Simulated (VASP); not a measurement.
Set up this calculation in VASP 6.6.1, as the native input.

- Task: single point
- Functional: PBEsol
- Potentials or basis: VASP PAW PBE potentials, release 64 (Si, Ge_d, O)
- Cutoff: 600 eV
- k mesh: 2 × 2 × 2, shifted
- Occupations: fermi-dirac, width 0.05 eV
- Spin: no spin polarisation
- Dipole correction: no
- Further INCAR settings: ALGO = Normal; EDIFF = 1e-06; NBANDS = 68

The structure of Si5GeO12 lies in POSCAR:

```
Si5GeO12
1.0
    9.9112400000      0.0000000000      0.0000000000
   -2.4778100000      4.2916930000      0.0000000000
    0.0000000000      0.0000000000      5.4725030000
Si Ge O
5 1 12
Direct
    0.2427430000      0.9978450000      0.3392380000
    0.7389400000      0.0181050000      0.3379610000
    0.5061900000      0.4623650000      0.6592050000
    0.2649480000      0.5479480000      0.9861510000
    0.7707100000      0.5014770000      0.9945300000
    0.0004920000      0.4631220000      0.6753920000
    0.2062570000      0.2697320000      0.2262270000
    0.7086280000      0.2591160000      0.2343840000
    0.3677050000      0.1368200000      0.5534240000
    0.8601410000      0.1280060000      0.5649390000
    0.4217050000      0.5782230000      0.8891300000
    0.9224330000      0.5637480000      0.8959120000
    0.1385380000      0.4080660000      0.7968860000
    0.6357650000      0.4048710000      0.8023020000
    0.0688850000      0.7365970000      0.4567860000
    0.5567320000      0.6894660000      0.4386310000
    0.2950790000      0.8436120000      0.1282460000
    0.7808360000      0.8371880000      0.1149170000
```

These files were run (other wordings do the same):

INCAR

```
PREC = Accurate
ENCUT = 600
EDIFF = 1E-6
ISMEAR = -1
SIGMA = 0.05
LREAL = False
LASPH = True
NELM = 120
ALGO = Normal
ISIF = 2
LWAVE = False
LCHARG = False
GGA = PS
NBANDS = 68
GGA_COMPAT = False
```

KPOINTS

```
Automatic mesh
0
Gamma
  2 2 2
  0.5 0.5 0.5
```

Potentials or basis: VASP PAW PBE potentials, release 64 (Si, Ge_d, O).

The run is started by

```sh
$ cat potpaw_PBE.64/Si/POTCAR potpaw_PBE.64/Ge_d/POTCAR potpaw_PBE.64/O/POTCAR > POTCAR
$ mpirun -np 1 vasp_std > vasp.out
```

Results of the run:

The pressure is 7.8 GPa and the largest force is 9.292 eV/Å. The band gap on the k mesh is 5.68 eV (least direct gap 5.71 eV).

Caveat: the k points lie up to 0.63 Å⁻¹ apart; the PAW data sets were made with another functional, which shifts forces and pressure a little; a shifted mesh leaves out Γ, where band edges can lie.

Run time: 100 s on 1 thread of Intel Xeon 8481C, with other jobs on the host, peak memory 0.41 GiB.
